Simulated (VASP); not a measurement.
Input of a VASP 6.6.1 run:

The input INCAR:

```
ALGO     = Normal         # electronic algorithm
EDIFF    = 1E-7           # SCF threshold, eV
ENCUT    = 520            # plane-wave cutoff, eV
GGA      = PE             # functional
ISIF     = 2              # what is computed and relaxed
ISMEAR   = -1             # smearing method
IVDW     = 12             # dispersion correction
LASPH    = True           # aspherical terms in the spheres
LCHARG   = False          # write CHGCAR
LREAL    = Auto         
LWAVE    = False          # write WAVECAR
NBANDS   = 154            # bands
NELM     = 80             # most SCF steps
PREC     = Accurate       # precision mode
SIGMA    = 0.02           # smearing width, eV
```

KPOINTS

```
k-points
0
Gamma
  1 1 1
```

The input POSCAR:

```
CF4
1.0
    8.9958830000      0.0000000000      0.0000000000
    0.0000000000      8.9958830000      0.0000000000
    0.0000000000      0.0000000000      8.9958830000
C F
8 32
Direct
    1.0662433026      0.3527502525      0.6879257989
    0.4273955097      0.5576106314      1.0580506661
    0.0607944768      0.3671901913      0.2115078642
    0.2223128069      0.8161066568      0.6085895070
    0.7644163447      0.6663159136      0.4398567656
    0.9398855010      0.8352153980      0.0410409962
    0.5211272757      0.1051258670      0.1713561637
    0.6007637049      0.1223448549      0.7278440593
    0.9598835378      0.3382769651      0.5907035474
    1.0821839279      0.2218014618      0.7606257218
    1.1944130443      0.3824304963      0.6177159040
    1.0281369822      0.4686477136      0.7767553224
    0.5515745369      0.6047544193      0.9967114957
    0.4453037017      0.4732387026      1.1796507358
    0.3454135631      0.6833570423      1.0970129336
    0.3527280201      0.4826430046      0.9489118522
    0.1398083990      0.4877119900      0.1890197994
   -0.0802478200      0.4141894687      0.2242136764
    0.0583155650      0.2929784658      0.0867952596
    0.1091388138      0.2848191778      0.3219028082
    0.2701680313      0.7666284677      0.7358699530
    0.0801588905      0.8577590438      0.6090786196
    0.3085189080      0.9304367342      0.5658699652
    0.2351075486      0.7171613948      0.4937258521
    0.7824579310      0.8075583019      0.4019727691
    0.9126619366      0.6039207046      0.4176132571
    0.7216523381      0.6481298167      0.5809324110
    0.6685836176      0.5970175468      0.3516942139
    0.9934322178      0.8365604577     -0.0967776037
    0.9651748472      0.9692211426      0.1050814022
    0.7926848315      0.8087810835      0.0412077391
    1.0089281953      0.7304230168      0.1245347455
    0.6265755124      0.1452108704      0.0780023484
    0.5056868792      0.1991911189      0.2885764521
    0.3932465551      0.0987340542      0.0934538611
    0.5428260906     -0.0374060001      0.2216680675
    0.7254874257      0.1944445031      0.7759994211
    0.6034093596     -0.0082926823      0.7996880351
    0.4874340851      0.2088955581      0.7623153836
    0.6018864407      0.0984894979      0.5794206083
```

Potentials or basis: VASP PAW PBE potentials, release 64 (C, F).

Run with:

```bash
$ cat potpaw_PBE.64/C/POTCAR potpaw_PBE.64/F/POTCAR > POTCAR
$ mpirun -np 1 vasp_gam > vasp.out
```

Question: Estimate the dispersion energy per atom.

Answer: -0.029 eV.

Question: Estimate the pressure.

Answer: 0.5 GPa.

Question: Estimate the band gap on the k mesh.

Answer: 8.03 eV.

Question: What does it give for the largest force?

Answer: 2.946 eV/Å.

Forces on the atoms (eV/Å):
```
C    0.503  0.033  0.407
C   -1.907  1.145 -0.457
C   -1.580  0.910 -1.179
C    0.143  0.387 -2.903
C    2.718 -1.055 -0.421
C    0.146  0.210  1.136
C   -1.424 -1.342  0.482
C    1.479  0.188  0.113
F   -1.333 -0.346 -1.263
F   -0.021  0.566  0.449
F    0.355  0.244  0.144
F    0.507 -0.522  0.393
F    1.178 -0.036  0.276
F    0.278  0.203 -0.636
F    0.599 -1.129 -0.206
F    0.028 -0.028  0.816
F    1.602  1.039  0.679
F   -1.090 -0.309  1.259
F    0.802 -2.079 -1.877
F    0.171 -0.253  0.780
F   -0.023 -0.800  1.005
F   -0.429  0.222  0.734
F    0.246  0.915  0.303
F    0.124 -0.697  0.767
F   -0.612  0.486  0.213
F   -2.431  0.751  0.965
F    0.302  0.244 -0.095
F   -0.001 -0.002 -0.213
F   -0.024 -0.177 -0.241
F   -0.074 -0.085 -0.155
F    0.104 -0.056 -0.220
F   -0.259  0.329 -0.546
F    0.941  0.422  0.238
F    0.417 -0.514 -0.717
F   -0.454  0.473  0.054
F    0.493  0.899  0.102
F    0.066  0.056 -0.736
F   -0.793 -0.297 -0.131
F   -0.978 -0.099  0.213
F    0.231  0.104  0.467
```

Caveat: the k points lie up to 0.70 Å⁻¹ apart.

Timing: the PBE+D3(BJ) single point behind this (40 atoms in its input) took 1.9 min of wall time on one MPI rank of Intel Xeon 6975P-C (Granite Rapids). The host was shared with other jobs.
